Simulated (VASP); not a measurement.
# Co3Si (P6_3/mmc) in VASP: relaxation of shape and atoms at fixed volume with PBEsol

Aim: the relaxation of shape and atoms at fixed volume of Co3Si with PBEsol.

Everything below comes from runs of VASP 6.6.1. Logs are shortened: lines on timing, memory, paths and dates and some standing lists are left out, and cuts for length are marked.

## (1) The cell of the first run

Symmetry: P6_3/mmc, No. 194, hexagonal system. The conventional cell has a = 4.788 Å, b = 4.788 Å, c = 3.826 Å, α = 90.00°, β = 90.00°, γ = 120.00°. Co (site symmetry mm2) has 8 Co at 2.36 to 2.40 Å and 4 Si at 2.36 to 2.39 Å within 3.1 Å. Within 3.1 Å of Si (site symmetry -6m2) lie 12 Co at 2.36 to 2.39 Å.

## (2) Relaxation of shape and atoms at fixed volume, PBEsol (9.50 Å³/atom)

The input, INCAR:

```
SYSTEM = Co3Si
  ALGO = Fast
  EDIFF = 1E-7
  EDIFFG = -0.01
  ENCUT = 600
  GGA = PS
  IBRION = 2
  ISIF = 4
  ISMEAR = 0
  LASPH = .TRUE.
  LCHARG = .FALSE.
  LREAL = .FALSE.
  LWAVE = .FALSE.
  NELM = 100
  NSW = 50
  PREC = Accurate
  SIGMA = 0.1
```

The input, KPOINTS:

```
k-points
0
G
  12 12 10
  0 0 0
```

The input, POSCAR:

```
Co3Si
1.0
    4.7880384009      0.0000000000      0.0000000000
   -2.3940192005      4.1465628895      0.0000000000
    0.0000000000      0.0000000000      3.8264299873
Co Si
6 2
Direct
    0.1664461020      0.3328922041      0.7500000000
    0.6671077959      0.8335538980      0.7500000000
    0.1664461020      0.8335538980      0.7500000000
    0.8335538980      0.6671077959      0.2500000000
    0.3328922041      0.1664461020      0.2500000000
    0.8335538980      0.1664461020      0.2500000000
    0.6666666667      0.3333333333      0.7500000000
    0.3333333333      0.6666666667      0.2500000000
```

Potentials or basis: VASP PAW PBE potentials, release 64 (Co, Si).

Run with:

```bash
$ cat potpaw_PBE.64/Co/POTCAR potpaw_PBE.64/Si/POTCAR > POTCAR
$ mpirun -np 1 vasp_std > vasp.out
```

OUTCAR:

```text
SYSTEM = Co3Si
   EDIFF = 1E-7
   EDIFFG = -0.01
   ENCUT = 600
   GGA = PS
   IBRION = 2
   ISIF = 4
   ISMEAR = 0
   LASPH = .TRUE.
   LREAL = .FALSE.
   NELM = 100
   NSW = 50
   PREC = Accurate

 ion  position               nearest neighbor table
   1  0.166  0.333  0.750-   6 2.36   6 2.36   5 2.36   5 2.36   8 2.36   8 2.36   2 2.39   3 2.39
                             7 2.39   7 2.39   2 2.40   3 2.40
   2  0.667  0.834  0.750-   6 2.36   6 2.36   4 2.36   4 2.36   8 2.36   8 2.36   1 2.39   3 2.39
                             7 2.39   7 2.39   1 2.40   3 2.40
   3  0.166  0.834  0.750-   4 2.36   4 2.36   5 2.36   5 2.36   8 2.36   8 2.36   2 2.39   1 2.39
                             7 2.39   7 2.39   2 2.40   1 2.40
   4  0.834  0.667  0.250-   3 2.36   3 2.36   2 2.36   2 2.36   7 2.36   7 2.36   5 2.39   6 2.39
                             8 2.39   8 2.39   5 2.40   6 2.40
   5  0.333  0.166  0.250-   3 2.36   3 2.36   1 2.36   1 2.36   7 2.36   7 2.36   4 2.39   6 2.39
                             8 2.39   8 2.39   4 2.40   6 2.40
   6  0.834  0.166  0.250-   1 2.36   1 2.36   2 2.36   2 2.36   7 2.36   7 2.36   5 2.39   4 2.39
                             8 2.39   8 2.39   5 2.40   4 2.40
   7  0.667  0.333  0.750-   5 2.36   5 2.36   4 2.36   4 2.36   6 2.36   6 2.36   1 2.39   2 2.39
                             3 2.39   3 2.39   1 2.39   2 2.39
   8  0.333  0.667  0.250-   2 2.36   2 2.36   1 2.36   1 2.36   3 2.36   3 2.36   4 2.39   5 2.39
                             6 2.39   6 2.39   4 2.39   5 2.39

  LATTYP: Found a hexagonal cell.
 ALAT       =     4.7880384009
 C/A-ratio  =     0.7991644316

  Lattice vectors:

 A1 = (   4.7880384009,   0.0000000000,   0.0000000000)
 A2 = (  -2.3940192005,   4.1465628895,   0.0000000000)
 A3 = (   0.0000000000,   0.0000000000,   3.8264299873)

Analysis of symmetry for initial positions (statically):
=====================================================================
 Subroutine PRICEL returns:
 Original cell was already a primitive cell.

 Routine SETGRP: Setting up the symmetry group for a
 hexagonal supercell.

 Subroutine GETGRP returns: Found 24 space group operations
 (whereof 12 operations were pure point group operations)
 out of a pool of 24 trial point group operations.

The static configuration has the point symmetry D_3d.
 The point group associated with its full space group is D_6h.

Analysis of symmetry for dynamics (positions and initial velocities):
=====================================================================
 Subroutine PRICEL returns:
 Original cell was already a primitive cell.

 Routine SETGRP: Setting up the symmetry group for a
 hexagonal supercell.

[... 131 lines left out ...]
   EFERMI =   0.00;   METHOD = LEGACY
   ISMEAR =     0;   SIGMA  =   0.10  broadening in eV -4-tet -1-fermi 0-gaus
   EFERMI_NEDOS =   21; number of points for ismear=-14 and -15
   IALGO  =     68    algorithm
   IMIX   =      4    mixing-type and parameters
     AMIX     =   0.40;   BMIX     =  1.00
     AMIX_MAG =   1.60;   BMIX_MAG =  1.00
  volume/ion in A,a.u.               =       9.50        64.08
  Fermi-wavevector in a.u.,A,eV,Ry     =   1.529885  2.891064 31.845099  2.340549
  Thomas-Fermi vector in A             =   2.637444
   LORBIT       =      0    0 simple, 1 ext, 2 COOP (PROOUT), +10 PAW based schemes
   GGA     = PS    functional components
   LHFCALC =     F    Hartree Fock is set to
   AEXX    =    0.0000 exact exchange contribution
   IVDW    =     0    specifies the selected vdW correction
   LEPSILON=     F    determine dielectric tensor
   LRPA    =     F    only Hartree local field effects (RPA)
 conjugate gradient relaxation of ions
 non-spin polarized calculation
 RMM-DIIS sequential band-by-band and
 Gauss-broadening in eV      SIGMA  =   0.10
  energy-cutoff  :      600.00
  volume of cell :       75.97
 maximum number of plane-waves:      2583
 NGX is ok and might be reduce to    40

--------------------------------------- Ionic step        1  -------------------------------------------

 number of electron      61.9999999 magnetization

 Free energy of the ion-electron system (eV)
  ---------------------------------------------------
  ext. energy  EPLUGINS =         0.00000000
  ---------------------------------------------------
  free energy    TOTEN  =       -60.54535973 eV

  energy without entropy =      -60.50064740  energy(sigma->0) =      -60.52300356

------------------------ aborting loop because EDIFF is reached ----------------------------------------

  FORCE on cell =-STRESS in cart. coord.  units (eV):
  Direction    XX          YY          ZZ          XY          YZ          ZX
  --------------------------------------------------------------------------------------
  -------------------------------------------------------------------------------------
  Total        9.2254313      9.2254313      9.3807457     -0.0000000     -0.0000000      0.0000000
  in kB      194.5618146    194.5618146    197.8373528     -0.0000000     -0.0000000      0.0000000
  external PRESSURE =     195.6536607 kB  Pullay stress =       0.0000000 kB
[... 71 lines left out ...]
--------------------------------------- Ionic step        3  -------------------------------------------

 number of electron      62.0000000 magnetization

 Free energy of the ion-electron system (eV)
  ---------------------------------------------------
  ext. energy  EPLUGINS =         0.00000000
  ---------------------------------------------------
  free energy    TOTEN  =       -60.54544214 eV

  energy without entropy =      -60.50086092  energy(sigma->0) =      -60.52315153

 E-fermi :  13.0218     XC(G=0): -14.0452

 val. band max:       13.0209334491   @ k =   0.3333   0.0833   0.4000
 cond. band min:      13.0229441222   @ k =   0.2500   0.0833   0.3000
 fundamental gap:      0.0020106731
 Fermi energy:        13.0217625998

 k-point     1 :       0.0000    0.0000    0.0000
  band No.  band energies     occupation
      1       0.3309      2.00000
      2       4.3760      2.00000
      3       7.5876      2.00000
      4       7.8828      2.00000
      5       7.8828      2.00000
      6       7.9148      2.00000
[... 949 lines left out ...]
     36      16.0121      0.00000
     37      16.3247      0.00000

 [... further k-points ...]

------------------------ aborting loop because EDIFF is reached ----------------------------------------

  FORCE on cell =-STRESS in cart. coord.  units (eV):
  Direction    XX          YY          ZZ          XY          YZ          ZX
  --------------------------------------------------------------------------------------
  -------------------------------------------------------------------------------------
  Total        8.9691920      8.9691920      9.0130089     -0.0000000      0.0000000      0.0000000
  in kB      189.1577983    189.1577983    190.0818852     -0.0000000      0.0000000      0.0000000
  external PRESSURE =     189.4658273 kB  Pullay stress =       0.0000000 kB
[... 23 lines left out ...]
  FREE ENERGIE OF THE ION-ELECTRON SYSTEM (eV)
  ---------------------------------------------------
  free  energy   TOTEN  =       -60.5454421362 eV

  energy  without entropy=      -60.5008609213  energy(sigma->0) =      -60.52315153

 reached required accuracy - stopping structural energy minimisation
```

OSZICAR:

```text
N       E                     dE             d eps       ncg     rms          rms(c)
DAV:   1     0.504110808554E+03    0.50411E+03   -0.29772E+04  8436   0.244E+03
DAV:   2    -0.173375016570E+02   -0.52145E+03   -0.50866E+03  8436   0.471E+02
DAV:   3    -0.664636221034E+02   -0.49126E+02   -0.44325E+02  9072   0.178E+02
[... 33 lines left out ...]
RMM:   3    -0.605454405949E+02    0.34994E-05   -0.74908E-05  8631   0.661E-02    0.729E-03
RMM:   4    -0.605454416119E+02   -0.10170E-05   -0.24494E-05  8873   0.456E-02    0.369E-03
RMM:   5    -0.605454423314E+02   -0.71948E-06   -0.11784E-05 11250   0.222E-02    0.314E-03
RMM:   6    -0.605454421504E+02    0.18097E-06   -0.68278E-07  7068   0.571E-03    0.146E-03
RMM:   7    -0.605454421362E+02    0.14224E-07   -0.15337E-07  5015   0.295E-03
   3 F= -.60545442E+02 E0= -.60523152E+02  d E =-.824075E-04
```

CONTCAR:

```text
Co3Si
   1.00000000000000
     4.7871571615501418   -0.0000000000018939    0.0000000000000000
    -2.3935785808267021    4.1457997138388025    0.0000000000000000
     0.0000000000000000   -0.0000000000000000    3.8278388865371160
  Co              Si
     6     2
Direct
     0.1663463013393055    0.3326926027786055    0.7500000000000000
     0.6673073972213944    0.8336536986606946    0.7500000000000000
     0.1663463013393054    0.8336536986606947    0.7500000000000000
     0.8336536986606946    0.6673073972213945    0.2500000000000000
     0.3326926027786056    0.1663463013393055    0.2500000000000000
     0.8336536986606946    0.1663463013393053    0.2500000000000000
     0.6666666667000030    0.3333333332999970    0.7500000000000000
     0.3333333332999970    0.6666666667000030    0.2500000000000000

  0.00000000E+00  0.00000000E+00  0.00000000E+00
  0.00000000E+00  0.00000000E+00  0.00000000E+00
  0.00000000E+00  0.00000000E+00  0.00000000E+00
  0.00000000E+00  0.00000000E+00  0.00000000E+00
  0.00000000E+00  0.00000000E+00  0.00000000E+00
  0.00000000E+00  0.00000000E+00  0.00000000E+00
  0.00000000E+00  0.00000000E+00  0.00000000E+00
  0.00000000E+00  0.00000000E+00  0.00000000E+00
```

Run time: 21 min. Hardware: 1 thread of Intel Xeon Platinum 8375C at 2.90GHz (Ice Lake), shared host; peak memory 0.44 GiB.

What came out:

```
Free energy               : -60.5454 eV
Energy gained by relaxing : 0.0 meV/atom
Ionic steps               : 3
Pressure after relaxing   : 18.9 GPa
Band gap on the k mesh    : zero (bands 31 and 32 overlap by 0.65 eV)
```

Forces on the atoms (eV/Å):
```
Co   0.000 -0.002  0.000
Co   0.002  0.001  0.000
Co  -0.002  0.001  0.000
Co   0.000  0.002  0.000
Co  -0.002 -0.001  0.000
Co   0.002 -0.001  0.000
Si   0.000  0.000  0.000
Si   0.000  0.000  0.000
```

Stress tensor (GPa, compression positive):
```
18.92  0.00  0.00
 0.00 18.92  0.00
 0.00  0.00 19.01
```

Final structure:
```xyz
8
Lattice="4.7872 0.0000 0.0000 -2.3936 4.1458 0.0000 0.0000 0.0000 3.8278" Properties=species:S:1:pos:R:3 pbc="T T T"
Co    0.0000    1.3793    2.8709
Co    1.1991    3.4562    2.8709
Co   -1.1991    3.4562    2.8709
Co    2.3936    2.7665    0.9570
Co    1.1945    0.6896    0.9570
Co    3.5927    0.6896    0.9570
Si    2.3936    1.3819    2.8709
Si    0.0000    2.7639    0.9570
```

Levels at points of the mesh, in eV from the Fermi level:
```csv
k point,band 27,band 28,band 29,band 30,band 31,band 32,band 33,band 34,band 35,band 36
"(0.00, 0.00, 0.00)",-0.52,-0.45,-0.45,-0.31,0.46,0.63,0.67,0.92,1.26,1.26
"(0.50, 0.00, 0.00)",-0.73,-0.71,-0.49,-0.39,-0.39,0.42,0.47,1.32,2.33,3.11
"(0.00, 0.00, 0.50)",-0.34,-0.34,-0.34,-0.34,0.02,0.02,0.58,0.58,0.66,0.66
"(0.50, 0.00, 0.50)",-0.85,-0.85,-0.33,-0.33,0.01,0.01,0.28,0.28,1.03,1.03
```

Caveat: the PAW data sets were made with another functional, which shifts forces and pressure a little. Spin polarisation is off, so any magnetic state and its effect on volume and gap are missing.
